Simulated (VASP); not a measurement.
# Al4VN5 in VASP: single point with PBE

Aim: the single point of Al4VN5 with PBE.

All numbers are computed with VASP 6.6.1; they aren't measurements. Logs are shortened: lines on timing, memory, paths and dates and some standing lists are left out, and cuts for length are marked.

### Step 1. The cell of the first run

The typed cell holds 20 atoms: a = 4.974 Å, b = 4.974 Å, c = 7.735 Å, α = 83.86°, β = 71.25°, γ = 70.57°.

### Step 2. Single point, PBE

The input, INCAR:

```
SYSTEM = Al4VN5
PREC = Accurate
ENCUT = 520
EDIFF = 1E-7
ISMEAR = 0
SIGMA = 0.1
LREAL = Auto
LASPH = .True.
NELM = 80
ALGO = Normal
ISIF = 2
LWAVE = .False.
LCHARG = .True.
GGA = PE
LELF = .True.
LVHAR = .True.
NBANDS = 66
ISYM = 0
```

The input, KPOINTS:

```
Automatic mesh
0
Gamma
  3 3 2
  0 0 0.5
```

The input, POSCAR:

```
Al4VN5
1.0
    2.0313223375      2.0314090760      4.0599960115
   -2.0318261560     -2.0315003425      4.0602935540
    6.1950565275     -4.1633919769      2.0297401608
N Al V
10 8 2
Direct
    0.9501363502      0.7491359600      0.6011221638
    0.8459647329      0.2491146978      0.8094831961
    0.3420386600      0.7491467556      0.8173079529
    0.7511643033      0.7491482231     -0.0009491251
    0.1491619475      0.7491443469      0.2032039558
    0.0543752435      0.2491583620      0.3927540796
    0.5583175199      0.7491673392      0.3849534532
    0.4501382413      0.2491440610      0.6011353505
    0.2507510322      0.2491731545     -0.0001090946
    0.6495476438      0.2491486189      0.2023779219
    0.0913470138      0.4918058347      0.8041523467
    0.6059752617      0.0063936444      0.8041507212
    0.9976064710     -0.0004545043      0.0033638054
    0.3997969665      0.9995737031      0.1988760320
    0.2943897428      0.4918664966      0.3980579794
    0.8090112459      1.0064204065      0.3981001176
    0.5005895007      0.4986601720      0.0033284348
    0.9027866046      0.4986975061      0.1988822663
    0.2318549424      0.9672222446      0.6011323565
    0.6684630878      0.5310824563      0.6011304706
```

Potentials or basis: VASP PAW PBE potentials, release 64 (N, Al, V_sv).

Started as:

```
cat potpaw_PBE.64/N/POTCAR potpaw_PBE.64/Al/POTCAR potpaw_PBE.64/V_sv/POTCAR > POTCAR
mpirun -np 1 vasp_std > vasp.out
```

OUTCAR:

```text
SYSTEM = Al4VN5
   PREC = Accurate
   ENCUT = 520
   EDIFF = 1E-7
   ISMEAR = 0
   LREAL = Auto
   LASPH = .True.
   NELM = 80
   ISIF = 2
   GGA = PE
   ISYM = 0

 ion  position               nearest neighbor table
   1  0.950  0.749  0.601-  20 2.04  19 2.04  12 2.07  16 2.07  15 2.07  11 2.07
   2  0.846  0.249  0.809-  12 1.97  11 1.97  17 2.02  13 2.02  19 2.22  20 2.23
   3  0.342  0.749  0.817-  13 1.98  17 1.98  20 2.02  19 2.02  12 2.09  11 2.09
   4  0.751  0.749  0.999-  12 2.03  17 2.03  11 2.03  13 2.03  14 2.05  18 2.05
   5  0.149  0.749  0.203-  15 2.03  14 2.03  16 2.03  18 2.03  13 2.05  17 2.05
   6  0.054  0.249  0.393-  15 1.97  16 1.97  14 2.02  18 2.02  20 2.23  19 2.23
   7  0.558  0.749  0.385-  18 1.98  14 1.98  20 2.02  19 2.02  16 2.09  15 2.09
   8  0.450  0.249  0.601-  19 2.04  20 2.04  11 2.07  16 2.07  12 2.07  15 2.07
   9  0.251  0.249  1.000-  11 2.03  12 2.03  13 2.03  17 2.03  18 2.04  14 2.04
  10  0.650  0.249  0.202-  15 2.03  16 2.03  18 2.03  14 2.03  17 2.04  13 2.04
  11  0.091  0.492  0.804-   2 1.97   4 2.03   9 2.03   8 2.07   1 2.07   3 2.09  17 2.84  13 2.84
                            19 2.85  20 2.86  12 2.88  12 2.88  18 2.89  13 2.93  17 2.93  20 2.95
  12  0.606  0.006  0.804-   2 1.97   4 2.03   9 2.03   1 2.07   8 2.07   3 2.09  13 2.84  17 2.84
                            20 2.85  19 2.86  11 2.88  11 2.88  14 2.89  17 2.93  13 2.93  19 2.95
  13  0.998  1.000  0.003-   3 1.98   2 2.02   4 2.03   9 2.03  10 2.04   5 2.05  12 2.84  11 2.84
                            17 2.86  14 2.87  18 2.87  14 2.87  18 2.87  17 2.88  16 2.89  11 2.93
  14  0.400  1.000  0.199-   7 1.98   6 2.02   5 2.03  10 2.03   9 2.04   4 2.05  16 2.84  15 2.84
                            18 2.86  13 2.87  17 2.87  13 2.87  17 2.87  18 2.88  12 2.89  15 2.93
  15  0.294  0.492  0.398-   6 1.97   5 2.03  10 2.03   1 2.07   8 2.07   7 2.09  18 2.84  14 2.84
                            19 2.85  20 2.86  16 2.88  16 2.88  17 2.89  14 2.93  18 2.93  20 2.95
  16  0.809  0.006  0.398-   6 1.97   5 2.03  10 2.03   1 2.07   8 2.07   7 2.09  14 2.84  18 2.84
                            20 2.85  19 2.86  15 2.88  15 2.88  13 2.89  18 2.93  14 2.93  19 2.95
  17  0.501  0.499  0.003-   3 1.98   2 2.02   4 2.03   9 2.03  10 2.04   5 2.05  11 2.84  12 2.84
                            13 2.86  14 2.87  18 2.87  18 2.87  14 2.87  13 2.88  15 2.89  12 2.93
  18  0.903  0.499  0.199-   7 1.98   6 2.02   5 2.03  10 2.03   9 2.04   4 2.05  15 2.84  16 2.84
                            14 2.86  13 2.87  17 2.87  17 2.87  13 2.87  14 2.88  11 2.89  16 2.93
  19  0.232  0.967  0.601-   3 2.02   7 2.02   1 2.04   8 2.04   2 2.22   6 2.23  20 2.51  15 2.85
                            11 2.85  12 2.86  16 2.86  16 2.95  12 2.95  13 2.95  14 2.95  11 2.95
  20  0.668  0.531  0.601-   7 2.02   3 2.02   1 2.04   8 2.04   6 2.23   2 2.23  19 2.51  12 2.85
                            16 2.85  11 2.86  15 2.86  11 2.95  17 2.95  15 2.95  18 2.95  16 2.95

IMPORTANT INFORMATION: All symmetrisations will be switched off!
NOSYMM: (Re-)initialisation of all symmetry stuff for point group C_1.

----------------------------------------------------------------------------------------

                                     Primitive cell

  volume of cell :     170.8787

  direct lattice vectors                    reciprocal lattice vectors
     2.031322337  2.031409076  4.059996012     0.074796770  0.171336889  0.123154884
    -2.031826156 -2.031500342  4.060293554    -0.123049776 -0.123063007  0.123139300
     6.195056528 -4.163391977  2.029740161     0.096536310 -0.096541990  0.000004904

  length of vectors
     4.973576267  4.974062215  7.735140804     0.223870525  0.213187800  0.136526976

  position of ions in fractional coordinates (direct lattice)
     0.950136350  0.749135960  0.601122164
     0.845964733  0.249114698  0.809483196
     0.342038660  0.749146756  0.817307953
     0.751164303  0.749148223  0.999050875
     0.149161947  0.749144347  0.203203956
     0.054375243  0.249158362  0.392754080
[... 12 lines left out ...]
     0.231854942  0.967222245  0.601132357
     0.668463088  0.531082456  0.601130471

  ion indices of the primitive-cell ions
   primitive index   ion index
                 1           1
                 2           2
                 3           3
                 4           4
                 5           5
                 6           6
[... 12 lines left out ...]
                19          19
                20          20

----------------------------------------------------------------------------------------

 KPOINTS: Automatic mesh

Automatic generation of k-mesh.
 Grid dimensions read from file:
 generate k-points for:    3    3    2

 Generating k-lattice:

  Cartesian coordinates                     Fractional coordinates (reciprocal lattice)
     0.024932257  0.057112296  0.041051628     0.333333333  0.000000000  0.000000000
    -0.041016592 -0.041021002  0.041046433     0.000000000  0.333333333  0.000000000
     0.048268155 -0.048270995  0.000002452    -0.000000000  0.000000000  0.500000000

  Length of vectors
     0.074623508  0.071062600  0.068263488

  Shift w.r.t. Gamma in fractional coordinates (k-lattice)
     0.000000000  0.000000000  0.500000000

 Subroutine IBZKPT returns following result:
 ===========================================

 Found      9 irreducible k-points:

 Following reciprocal coordinates:
            Coordinates               Weight
  0.000000  0.000000  0.250000      2.000000
  0.333333 -0.000000  0.250000      2.000000
 -0.333333  0.000000  0.250000      2.000000
  0.000000  0.333333  0.250000      2.000000
  0.333333  0.333333  0.250000      2.000000
 -0.333333  0.333333  0.250000      2.000000
  0.000000 -0.333333  0.250000      2.000000
  0.333333 -0.333333  0.250000      2.000000
 -0.333333 -0.333333  0.250000      2.000000
   k-points           NKPTS =      9   k-points in BZ     NKDIM =      9   number of bands    NBANDS=     66
   number of dos      NEDOS =    301   number of ions     NIONS =     20
   total plane-waves  NPLWV =  96000
   dimension x,y,z NGX =    40 NGY =   40 NGZ =   60
   dimension x,y,z NGXF=    80 NGYF=   80 NGZF=  120
   ions per type =              10   8   2
   NGX,Y,Z   is equivalent  to a cutoff of  13.37, 13.37, 12.90 a.u.
   NGXF,Y,Z  is equivalent  to a cutoff of  26.74, 26.74, 25.79 a.u.
 SYSTEM =  Al4VN5
   PREC   = accura    normal or accurate (medium, high low for compatibility)
   ISTART =      0    job   : 0-new  1-cont  2-samecut
   ICHARG =      2    charge: 1-file 2-atom 10-const
   ISPIN  =      1    spin polarized calculation?
   LNONCOLLINEAR =      F non collinear calculations
   LSORBIT =      F    spin-orbit coupling
   LASPH  =      T    aspherical Exc in radial PAW
   ENCUT  =  520.0 eV  38.22 Ry    6.18 a.u.   9.25  9.25 14.38*2*pi/ulx,y,z
   NELM   =     80;   NELMIN=  2; NELMDL= -5     # of ELM steps
   EDIFF  = 0.1E-06   stopping-criterion for ELM
   LREAL  =      T    real-space projection
   EDIFFG = 0.1E-05   stopping-criterion for IOM
   NSW    =      0    number of steps for IOM
   IBRION =     -1    ionic relax: 0-MD 1-quasi-New 2-CG
   NFREE  =      0    steps in history (QN), initial steepest desc. (CG)
   ISIF   =      2    stress and relaxation
   ISYM   =      0    0-nonsym 1-usesym 2-fastsym
   POTIM  = 0.5000    time-step for ionic-motion
   TEBEG  =    0.0;   TEEND  =   0.0 temperature during run
   PSTRESS=    0.0 pullay stress
   NELECT =     100.0000    total number of electrons
   NUPDOWN=      -1.0000    fix difference up-down
   EMIN   =  10.00;   EMAX   =-10.00  energy-range for DOS
   EFERMI =   0.00;   METHOD = LEGACY
   ISMEAR =     0;   SIGMA  =   0.10  broadening in eV -4-tet -1-fermi 0-gaus
   EFERMI_NEDOS =   21; number of points for ismear=-14 and -15
   IALGO  =     38    algorithm
   IMIX   =      4    mixing-type and parameters
     AMIX     =   0.40;   BMIX     =  1.00
     AMIX_MAG =   1.60;   BMIX_MAG =  1.00
  volume/ion in A,a.u.               =       8.54        57.66
  Fermi-wavevector in a.u.,A,eV,Ry     =   1.369343  2.587683 25.512279  1.875100
  Thomas-Fermi vector in A             =   2.495227
   LORBIT       =      0    0 simple, 1 ext, 2 COOP (PROOUT), +10 PAW based schemes
   GGA     = PE    functional components
   LHFCALC =     F    Hartree Fock is set to
   AEXX    =    0.0000 exact exchange contribution
   IVDW    =     0    specifies the selected vdW correction
   LEPSILON=     F    determine dielectric tensor
   LRPA    =     F    only Hartree local field effects (RPA)
 non-spin polarized calculation
 Gauss-broadening in eV      SIGMA  =   0.10
  energy-cutoff  :      520.00
  volume of cell :      170.88
 maximum number of plane-waves:      4611
 NGX is ok and might be reduce to    40
   NGX = 19   NGY = 19   NGZ = 29

 number of electron     100.0000010 magnetization

 Free energy of the ion-electron system (eV)
  ---------------------------------------------------
  ext. energy  EPLUGINS =         0.00000000
  ---------------------------------------------------
  free energy    TOTEN  =      -153.62472278 eV

  energy without entropy =     -153.60506118  energy(sigma->0) =     -153.61489198

 E-fermi :  11.3866     XC(G=0): -12.4524

 val. band max:       10.9177694153   @ k =  -0.3333  -0.3333   0.2500
 cond. band min:      11.4141161193   @ k =   0.3333  -0.0000   0.2500
 fundamental gap:      0.4963467040
 Fermi energy:        11.3866339813

 k-point     1 :       0.0000    0.0000    0.2500
  band No.  band energies     occupation
      1     -53.6651      2.00000
      2     -53.5977      2.00000
      3     -27.7876      2.00000
      4     -27.7450      2.00000
      5     -27.6091      2.00000
      6     -27.4872      2.00000
[... 54 lines left out ...]
     61      16.4747      0.00000
     62      16.5818      0.00000

 k-point     2 :       0.3333   -0.0000    0.2500
  band No.  band energies     occupation
      1     -53.6629      2.00000
      2     -53.6000      2.00000
      3     -27.7902      2.00000
      4     -27.7432      2.00000
      5     -27.5797      2.00000
      6     -27.4819      2.00000
[... 444 lines left out ...]
     61      17.0611      0.00000
     62      17.1938      0.00000

 k-point     9 :      -0.3333   -0.3333    0.2500
  band No.  band energies     occupation
      1     -53.6649      2.00000
      2     -53.5980      2.00000
      3     -27.7989      2.00000
      4     -27.7354      2.00000
      5     -27.6101      2.00000
      6     -27.4862      2.00000
[... 54 lines left out ...]
     61      16.2350      0.00000
     62      16.5519      0.00000
 [bands above 62 left out]

------------------------ aborting loop because EDIFF is reached ----------------------------------------

  FORCE on cell =-STRESS in cart. coord.  units (eV):
  Direction    XX          YY          ZZ          XY          YZ          ZX
  --------------------------------------------------------------------------------------
  -------------------------------------------------------------------------------------
  Total        0.0924876      0.0979933     -0.0221475      0.0241584     -0.0027738      0.0002890
  in kB        0.8671738      0.9187962     -0.2076573      0.2265117     -0.0260079      0.0027098
  external PRESSURE =       0.5261043 kB  Pullay stress =       0.0000000 kB

 VOLUME and BASIS-vectors are now :
 -----------------------------------------------------------------------------
  energy-cutoff  :      520.00
  volume of cell :      170.88
      direct lattice vectors                 reciprocal lattice vectors
     2.031322337  2.031409076  4.059996012     0.074796770  0.171336889  0.123154884
    -2.031826156 -2.031500342  4.060293554    -0.123049776 -0.123063007  0.123139300
     6.195056528 -4.163391977  2.029740161     0.096536310 -0.096541990  0.000004904

 POSITION                                       TOTAL-FORCE (eV/Angst)
 -----------------------------------------------------------------------------------
      4.13190     -2.09446      8.11938         0.001514      0.000425      0.002333
      6.22706     -2.15777      6.08913         0.042166     -0.041784      0.000041
      4.23592     -4.22984      6.08935         0.051797     -0.050687     -0.002129
      6.19289     -4.15541      8.11930         0.010049     -0.008704      0.001555
      0.03972     -2.06490      4.05979        -0.010346      0.010838     -0.002031
      2.03734     -2.03090      2.02961        -0.040252      0.040727     -0.000847
[... 12 lines left out ...]
      2.22979     -3.99667      6.08868        -0.041233     -0.037730     -0.000938
      4.00283     -2.22371      6.09045         0.044040      0.045613     -0.000389
 -----------------------------------------------------------------------------------
    total drift:                               -0.003123     -0.001986      0.005985

  FREE ENERGIE OF THE ION-ELECTRON SYSTEM (eV)
  ---------------------------------------------------
  free  energy   TOTEN  =      -153.6247227846 eV

  energy  without entropy=     -153.6050611817  energy(sigma->0) =     -153.61489198
```

It took 3.4 min on 1 thread of Intel Xeon Platinum 8559C (Emerald Rapids), shared host; peak memory 0.3 GiB.

What came out:

```
Free energy            : -153.6247 eV
Pressure               : 0.1 GPa
Largest force          : 0.073 eV/Å
Band gap on the k mesh : zero (band 50 reaches 11.72 eV, above the bottom of band 51 at 10.89 eV)
```

Forces in eV/Å, atoms in the order of the input:
```
N    0.002  0.000  0.002
N    0.042 -0.042  0.000
N    0.052 -0.051 -0.002
N    0.010 -0.009  0.002
N   -0.010  0.011 -0.002
N   -0.040  0.041 -0.001
N   -0.052  0.052 -0.002
N    0.000  0.000  0.001
N    0.003  0.000 -0.002
N   -0.004  0.005  0.000
Al  -0.011  0.009 -0.008
Al  -0.010  0.009  0.009
Al  -0.019  0.006  0.001
Al   0.010 -0.017  0.002
Al   0.012 -0.014 -0.008
Al   0.009 -0.012  0.009
Al  -0.010  0.013  0.000
Al   0.015 -0.011  0.000
V   -0.041 -0.038 -0.001
V    0.044  0.046  0.000
```

Stress tensor (GPa, compression positive):
```
 0.09  0.02  0.00
 0.02  0.09  0.00
 0.00  0.00 -0.02
```

Caveat: the k points lie up to 0.47 Å⁻¹ apart; the run has no spin polarisation. With open d or f shells a metallic result of PBE can be an artefact of self-interaction; +U or a hybrid may open a gap.
